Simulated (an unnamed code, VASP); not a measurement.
# Two plane-wave programs on KMn

INCAR

```
SYSTEM = KMn
PREC = Accurate ; ENCUT = 600
EDIFF = 1E-6 ; ISMEAR = 0
SIGMA = 0.1 ; LREAL = .False.
LASPH = .True. ; NELM = 150
ALGO = Fast ; ISIF = 3
LWAVE = .False. ; LCHARG = .False.
ISPIN = 2 ; MAGMOM = 0 4.63
LORBIT = 11 ; LMAXMIX = 4
GGA = PE ; IBRION = 2
NSW = 90 ; EDIFFG = -0.04
```

KPOINTS

```
Automatic mesh
0
Gamma
  6 6 6
  0 0 0
```

Contents of POSCAR:

```
KMn
1.0
    3.7084828753      0.0000000000      0.0000000000
    0.0000000000      3.7084828753      0.0000000000
    0.0000000000      0.0000000000      3.7084828753
K Mn
1 1
Direct
    0.0000000000      0.0000000000      0.0000000000
    0.5000000000      0.5000000000      0.5000000000
```

Input for the unnamed code:

```yaml
crystal:
  lattice:
    - [3.7084828753, 0.0, 0.0]
    - [0.0, 3.7084828753, 0.0]
    - [0.0, 0.0, 3.7084828753]
  atoms:
    - { symbol: K, position: [0.0, 0.0, 0.0] }
    - { symbol: Mn, position: [0.5, 0.5, 0.5], spin: 4.63 }
basis:
  ecutwfc: 420
kpoints:
  mp_grid: { grid: [6, 6, 6] }
hamiltonian:
  xc: pbe
scf:
  occupations: { method: gaussian, width: 0.1 }
  lower_state_search: "off"
output:
  forces: true
  stress: true
  eigenvalues: true
  populations: true
magnetization:
  spin_polarized: true
relax:
  adjacent_minimum: "off"
  f_tol: 0.04
  max_steps: 70
  cell: { stress_tol: 0.4 }
```

Alike in both runs: task relaxation of cell and atoms; functional PBE; k mesh 6 × 6 × 6; occupations gaussian, width 0.1 eV; collinear spin.

|  | VASP | unnamed code |
| --- | --- | --- |
| version | VASP 6.6.1 | unnamed code |
| potentials or method | VASP PAW PBE potentials, release 64 (K_sv, Mn_pv), cutoff 600 eV | scalar-relativistic, plane waves, PAW |
| valence electrons in the cell | 22 | 24 |

```tsv
	VASP	unnamed code	unnamed code less VASP
gap on the k mesh at the Fermi level, each at its own relaxed structure (eV)	none	none	-
net moment per atom (μB)	2.13	2.13	+0.002
size of the moment on the site where the two differ most (μB)	4.19	4.44	+0.250
relaxed volume (Å³/atom)	35.83	35.84	+0.010
relaxed cell length with the largest relative difference (Å)	4.154	4.154	+0.0004
```

Site moments also hang on the region over which each program counts them. A gap of «none» marks a metal or a gap that the smearing closes. VASP's potentials hold 22 valence electrons a cell and the unnamed code's 24, so a difference there can come from the potentials and not from the codes.

Noted on VASP's run: the volume moved by over 15 %.

Time and hardware:

|  | unnamed code | VASP |
| --- | --- | --- |
| wall time | 21 s | not given |
| run on | 1 thread | 1 core |
| processor | Intel Xeon at 2.8 GHz (Skylake/Cascade Lake) | AMD EPYC 7R43 (Zen 3) |
| launch command | `dft run input.yaml --threads 1 --pin off --max-ram 2560MiB --backend cpu --events-out ev --progress --plain --runs-dir out` | `mpirun -np 1 vasp_std > vasp.out` |

Each run was timed once on a host shared with other jobs, which can slow it. The unnamed code's time covers its whole relaxation, of 7 steps. The unnamed code was a development build.
